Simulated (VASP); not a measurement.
Input of a VASP 6.6.1 run:

Contents of INCAR:

```
SYSTEM = Co
PREC = Accurate
ENCUT = 520
EDIFF = 1E-7
ISMEAR = -1
SIGMA = 0.1
LREAL = .FALSE.
LASPH = .TRUE.
NELM = 80
ALGO = Normal
ISIF = 2
LWAVE = .FALSE.
LCHARG = .FALSE.
GGA = PE
NBANDS = 16
ISYM = 0
```

KPOINTS

```
regular mesh
0
G
  13 7 13
  0 0 0
```

File POSCAR:

```
Co
1.0
    0.0000000000      1.7844000000      1.7844000000
    3.5688000000      0.0000000000      3.5688000000
    1.7844000000      1.7844000000      0.0000000000
Co
2
Direct
    0.0000000000      0.0000000000      0.0000000000
    0.0000000000      0.5000000000      0.0000000000
```

Potentials or basis: VASP PAW PBE potentials, release 64 (Co).

Run with:

```bash
$ cat potpaw_PBE.64/Co/POTCAR > POTCAR
$ mpirun -np 1 vasp_std > vasp.out
```

Task: What does it give for the band gap on the k mesh?

Result: Zero (bands 9 and 10 overlap by 1.05 eV).

Task: Predict the pressure.

Result: -19.2 GPa.

Caveat: the cell stands under tension; the run has no spin polarisation. Spin polarisation is off, so any magnetic state and its effect on volume and gap are missing.

The PBE single point behind this (2 atoms in its input) needed 4.1 min (wall time) on one MPI rank of Intel Xeon 8259CL. The host was shared, so the time is rough.
